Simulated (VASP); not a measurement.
# TePb (Fm-3m) in VASP: elastic constants with PBE

Aim: the elastic constants of TePb with PBE.

Everything below comes from runs of VASP 6.6.1. Logs are shortened: lines on timing, memory, paths and dates and some standing lists are left out, and cuts for length are marked.

**1. The cell of the first run**

It takes space group Fm-3m (No. 225, cubic). The conventional cell has a = 6.462 Å, b = 6.462 Å, c = 6.462 Å, α = 90.00°, β = 90.00°, γ = 90.00°. Within 4.3 Å of Te (site symmetry m-3m) lie 6 Pb at 3.23 Å. Within 4.3 Å of Pb (site symmetry m-3m) lie 6 Te at 3.23 Å.

**2. Elastic constants, PBE**

Input file INCAR:

```
PREC     = Accurate       # precision mode
ENCUT    = 600            # plane-wave cutoff, eV
EDIFF    = 1E-8           # SCF threshold, eV
ISMEAR   = 1              # smearing method
SIGMA    = 0.02           # smearing width, eV
LREAL    = False          # projectors in reciprocal space
LASPH    = True           # aspherical terms in the spheres
NELM     = 60             # most SCF steps
ALGO     = Normal         # electronic algorithm
ISIF     = 3              # what is computed and relaxed
LWAVE    = False          # write WAVECAR
LCHARG   = True           # write CHGCAR
GGA      = PE             # functional
NBANDS   = 17             # bands
IBRION   = 6              # ionic algorithm
NFREE    = 2            
POTIM    = 0.015          # step
NSW      = 1              # ionic steps
```

Input file KPOINTS:

```
Automatic mesh
0
Gamma
  6 6 6
```

Input file POSCAR:

```
TePb
1.0
    0.0000000000      3.2310000000      3.2310000000
    3.2310000000      0.0000000000      3.2310000000
    3.2310000000      3.2310000000      0.0000000000
Te Pb
1 1
Direct
    0.5000000000      0.5000000000      0.5000000000
    0.0000000000      0.0000000000      0.0000000000
```

Potentials or basis: VASP PAW PBE potentials, release 64 (Te, Pb_d).

Started as:

```sh
cat potpaw_PBE.64/Te/POTCAR potpaw_PBE.64/Pb_d/POTCAR > POTCAR
mpirun -np 1 vasp_std > vasp.out
```

OUTCAR:

```text
PREC = Accurate
   ENCUT = 600
   EDIFF = 1E-8
   ISMEAR = 1
   LREAL = False
   LASPH = True
   NELM = 60
   ISIF = 3
   GGA = PE
   IBRION = 6
   NFREE = 2
   POTIM = 0.015
   NSW = 1

 ion  position               nearest neighbor table
   1  0.500  0.500  0.500-   2 3.23   2 3.23   2 3.23   2 3.23   2 3.23   2 3.23
   2  0.000  0.000  0.000-   1 3.23   1 3.23   1 3.23   1 3.23   1 3.23   1 3.23

  LATTYP: Found a face centered cubic cell.
 ALAT       =     6.4620000000

  Lattice vectors:

 A1 = (   0.0000000000,   3.2310000000,   3.2310000000)
 A2 = (   3.2310000000,   0.0000000000,   3.2310000000)
 A3 = (   3.2310000000,   3.2310000000,   0.0000000000)

Analysis of symmetry for initial positions (statically):
=====================================================================
 Subroutine PRICEL returns:
 Original cell was already a primitive cell.

 Routine SETGRP: Setting up the symmetry group for a
 face centered cubic supercell.

 Subroutine GETGRP returns: Found 48 space group operations
 (whereof 48 operations were pure point group operations)
 out of a pool of 48 trial point group operations.

The static configuration has the point symmetry O_h .

Analysis of symmetry for dynamics (positions and initial velocities):
=====================================================================
 Subroutine PRICEL returns:
 Original cell was already a primitive cell.

 Routine SETGRP: Setting up the symmetry group for a
 face centered cubic supercell.

 Subroutine GETGRP returns: Found 48 space group operations
 (whereof 48 operations were pure point group operations)
 out of a pool of 48 trial point group operations.

The dynamic configuration has the point symmetry O_h .

 Subroutine INISYM returns: Found 48 space group operations
 (whereof 48 operations are pure point group operations),
 and found     1 'primitive' translations

----------------------------------------------------------------------------------------

                                     Primitive cell

  volume of cell :      67.4592

  direct lattice vectors                    reciprocal lattice vectors
     0.000000000  3.231000000  3.231000000    -0.154750851  0.154750851  0.154750851
     3.231000000  0.000000000  3.231000000     0.154750851 -0.154750851  0.154750851
     3.231000000  3.231000000  0.000000000     0.154750851  0.154750851 -0.154750851

  length of vectors
     4.569324020  4.569324020  4.569324020     0.268036337  0.268036337  0.268036337

  position of ions in fractional coordinates (direct lattice)
     0.500000000  0.500000000  0.500000000
     0.000000000  0.000000000  0.000000000

  ion indices of the primitive-cell ions
   primitive index   ion index
                 1           1
                 2           2

----------------------------------------------------------------------------------------

 KPOINTS: Automatic mesh

Automatic generation of k-mesh.
 Grid dimensions read from file:
 generate k-points for:    6    6    6

 Generating k-lattice:

  Cartesian coordinates                     Fractional coordinates (reciprocal lattice)
[... 95 lines left out ...]
 Free energy of the ion-electron system (eV)
  ---------------------------------------------------
  ext. energy  EPLUGINS =         0.00000000
  ---------------------------------------------------
  free energy    TOTEN  =        -7.50210686 eV

  energy without entropy =       -7.50212834  energy(sigma->0) =       -7.50211402

------------------------ aborting loop because EDIFF is reached ----------------------------------------

  FORCE on cell =-STRESS in cart. coord.  units (eV):
  Direction    XX          YY          ZZ          XY          YZ          ZX
  --------------------------------------------------------------------------------------
  -------------------------------------------------------------------------------------
  Total        0.8954869      0.8954869      0.8954869      0.0000000      0.0000000      0.0000000
  in kB       21.2681127     21.2681127     21.2681127      0.0000000      0.0000000      0.0000000
  external PRESSURE =      21.2681127 kB  Pullay stress =       0.0000000 kB
[... 89 lines left out ...]
  FREE ENERGIE OF THE ION-ELECTRON SYSTEM (eV)
  ---------------------------------------------------
  free  energy   TOTEN  =        -7.4821046555 eV

  energy  without entropy=       -7.4821261292  energy(sigma->0) =       -7.48211181

[... ionic steps 4 to 14 ...]

--------------------------------------- Ionic step       15  -------------------------------------------

 number of electron      19.9999998 magnetization

------------------------ aborting loop because EDIFF is reached ----------------------------------------
[... 67 lines left out ...]
--------------------------------------- Ionic step       17  -------------------------------------------

 number of electron      19.9999999 magnetization

 Free energy of the ion-electron system (eV)
  ---------------------------------------------------
  ext. energy  EPLUGINS =         0.00000000
  ---------------------------------------------------
  free energy    TOTEN  =        -7.50207637 eV

  energy without entropy =       -7.50207637  energy(sigma->0) =       -7.50207637

 E-fermi :   5.7171     XC(G=0):  -9.3006

 val. band max:        5.6250281320   @ k =   0.5000   0.0000   0.0000
 cond. band min:       6.3611750663   @ k =   0.5000   0.0000   0.0000
 fundamental gap:      0.7361469342
 Fermi energy:         5.7170999434

 k-point     1 :       0.0000    0.0000    0.0000
  band No.  band energies     occupation
      1     -11.0986      2.00000
      2     -11.0986      2.00000
      3     -11.0893      2.00000
      4     -11.0893      2.00000
      5     -11.0893      2.00000
      6      -6.3942      2.00000
[... 457 lines left out ...]
      4     -11.0747      2.00000
      5     -11.0695      2.00000
      6      -4.6638      2.00000
[... 9 lines left out ...]
     16      13.9879      0.00000
     17      15.9560      0.00000

 [... further k-points ...]

------------------------ aborting loop because EDIFF is reached ----------------------------------------

  FORCE on cell =-STRESS in cart. coord.  units (eV):
  Direction    XX          YY          ZZ          XY          YZ          ZX
  --------------------------------------------------------------------------------------
  -------------------------------------------------------------------------------------
  Total        0.8990021      0.8953818      0.8953818      0.0000000     -0.0000000      0.0000000
  in kB       21.3516003     21.2656164     21.2656164      0.0000000     -0.0000000      0.0000000
  external PRESSURE =      21.2942777 kB  Pullay stress =       0.0000000 kB
[... 17 lines left out ...]
  FREE ENERGIE OF THE ION-ELECTRON SYSTEM (eV)
  ---------------------------------------------------
  free  energy   TOTEN  =        -7.5020763660 eV

  energy  without entropy=       -7.5020763660  energy(sigma->0) =       -7.50207637

 INTERNAL STRAIN TENSORS FROM STRAINED CELLS
 ============================================

 INTERNAL STRAIN TENSOR FOR ION    1 for displacements in x,y,z  (eV/Angst):
          X           Y           Z          XY          YZ          ZX
  --------------------------------------------------------------------------------
  x    -0.00000     0.00000    -0.00000     0.00000     0.00000     0.00000
  y    -0.00000     0.00000     0.00000    -0.00000     0.00000     0.00000
  z     0.00000    -0.00000     0.00000     0.00000    -0.00000     0.00000

 INTERNAL STRAIN TENSORS FROM DISPLACED ATOMS
 ============================================

 INTERNAL STRAIN TENSOR FOR ION    1 for displacements in x,y,z  (eV/Angst):
          X           Y           Z          XY          YZ          ZX
  --------------------------------------------------------------------------------
  x     0.00000     0.00000     0.00000     0.00000     0.00000     0.00000
  y     0.00000     0.00000     0.00000     0.00000     0.00000     0.00000
  z     0.00000     0.00000     0.00000     0.00000     0.00000     0.00000

 INTERNAL STRAIN TENSOR FOR ION    2 for displacements in x,y,z  (eV/Angst):
          X           Y           Z          XY          YZ          ZX
  --------------------------------------------------------------------------------
  x     0.00000     0.00000     0.00000     0.00000     0.00000     0.00000
  y     0.00000     0.00000     0.00000     0.00000     0.00000     0.00000
  z     0.00000     0.00000     0.00000     0.00000     0.00000     0.00000

 Eigenvectors and eigenvalues of the dynamical matrix
 ----------------------------------------------------

   1 f  =    1.211376 THz     7.611299 2PiTHz   40.407148 cm-1     5.009846 meV
             X         Y         Z           dx          dy          dz
      3.231000  3.231000  3.231000    -0.000000    0.787844    0.000000
      0.000000  0.000000  0.000000     0.000000   -0.615875    0.000000
[... 21 lines left out ...]
   6 f/i=    0.002272 THz     0.014275 2PiTHz    0.075783 cm-1     0.009396 meV
             X         Y         Z           dx          dy          dz
      3.231000  3.231000  3.231000    -0.593957    0.162826   -0.002214
      0.000000  0.000000  0.000000    -0.759806    0.208291   -0.002832

--------------------------------------------------------------------------------------------------------

 ELASTIC MODULI CONTR FROM IONIC RELAXATION (kBar)
 Direction    XX          YY          ZZ          XY          YZ          ZX
 --------------------------------------------------------------------------------
 XX           0.0000      0.0000      0.0000      0.0000      0.0000      0.0000
 YY           0.0000      0.0000      0.0000      0.0000      0.0000      0.0000
 ZZ           0.0000      0.0000      0.0000      0.0000      0.0000      0.0000
 XY           0.0000      0.0000      0.0000      0.0000      0.0000      0.0000
 YZ           0.0000      0.0000      0.0000      0.0000      0.0000      0.0000
 ZX           0.0000      0.0000      0.0000      0.0000      0.0000      0.0000
 --------------------------------------------------------------------------------

 TOTAL ELASTIC MODULI (kBar)
 Direction    XX          YY          ZZ          XY          YZ          ZX
 --------------------------------------------------------------------------------
 XX        1285.7461     52.6684     52.6684     -0.0000     -0.0000      0.0000
 YY          52.6684   1285.7461     52.6684     -0.0000     -0.0000     -0.0000
 ZZ          52.6684     52.6684   1285.7461     -0.0000     -0.0000      0.0000
 XY          -0.0000     -0.0000     -0.0000    141.0627      0.0000     -0.0000
 YZ          -0.0000     -0.0000     -0.0000      0.0000    141.0627      0.0000
 ZX           0.0000     -0.0000      0.0000     -0.0000      0.0000    141.0627
 --------------------------------------------------------------------------------
```

Wall time 12 min (1 thread of Intel Xeon Platinum 8259CL at 2.50GHz (Skylake/Cascade Lake), shared host); peak memory 0.38 GiB.

What came out:

- Elastic constants C11, C12, C44: 131, 7, 14 GPa
- Voigt bulk modulus: 48 GPa
- Highest phonon frequency at Γ, LO-TO splitting left out: 40 cm⁻¹

Phonon frequencies in cm⁻¹ (negative: imaginary):
| q point | frequencies |
| --- | --- |
| (0.000, 0.000, 0.000) | 0 0 0 40 40 40 |

Elastic tensor in Voigt notation (GPa, in the Cartesian axes of the cell as first typed):
```
131   7   7   0   0   0
  7 131   7   0   0   0
  7   7 131   0   0   0
  0   0   0  14   0   0
  0   0   0   0  14   0
  0   0   0   0   0  14
```

Clamped-ion elastic tensor (GPa):
```
131   7   7   0   0   0
  7 131   7   0   0   0
  7   7 131   0   0   0
  0   0   0  14   0   0
  0   0   0   0  14   0
  0   0   0   0   0  14
```

On the elastic constants: the cell is under a pressure of 2.1 GPa, the mean of the first three numbers on the first "in kB" line of OUTCAR. With IBRION = 6, VASP's tables follow a convention in which the nine constants of the upper-left block (C11, C12, …, C33) lack the cell's pressure, while stability, moduli and sound speeds follow from the slopes of stress against strain, which include it. So 2.1 GPa was added to those nine, and the others, such as C44, are unchanged. That makes C11 131 GPa in place of 129, and the Voigt bulk modulus 48 GPa in place of 46. The table in the OUTCAR excerpt is as VASP printed it.

Caveat: the cell is under stress, which shifts elastic constants; spin-orbit coupling is left out, which moves the levels of the heavy elements.
